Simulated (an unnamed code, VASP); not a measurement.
## Si2Mo: VASP beside the unnamed code

```
Mo Si
1.0
    -1.60079    1.60079    3.90959
     1.60079   -1.60079    3.90959
     1.60079    1.60079   -3.90959
Mo Si
1 2
Direct
  0.00000 0.00000 0.00000
  0.33528 0.33528 0.00000
  0.66472 0.66472 0.00000
```

Change from the starting cell: volume scaled by 1, crystal datasets.

Alike in both runs: task single point; functional r2SCAN; k mesh 14 × 14 × 14; occupations fermi-dirac, width 0.1 eV; no spin polarisation.

|  | VASP | unnamed code |
| --- | --- | --- |
| version | VASP 6.6.1 | unnamed code |
| potentials or method | VASP PAW PBE potentials, release 64 (Mo_sv, Si), cutoff 520 eV | all-electron PAW with datasets made for the crystal, scalar-relativistic |

```tsv
	VASP	unnamed code	unnamed code less VASP
pressure (GPa)	0.4	0.0	-0.41
rms of the force components (eV/Å)	0.004	0.000	-0.0034
```

VASP's potentials were made for PBE, not for r2SCAN. Atom by atom the forces differ by 0.003 eV/Å (rms over components). The unnamed code ran all-electron here, and VASP with PAW potentials.

How long it took:

- unnamed code: 126 s of wall time on 1 thread of an Intel Xeon at 2.5 GHz (Skylake/Cascade Lake), started by `dft run input.yaml --threads 1 --pin off --max-ram 3072MiB --backend cpu --events-out ev --progress --plain --runs-dir out`.

Each time is that of a single run on a host shared with other jobs, which can slow it. A time includes anything else that the run computed. The unnamed code was a development build.
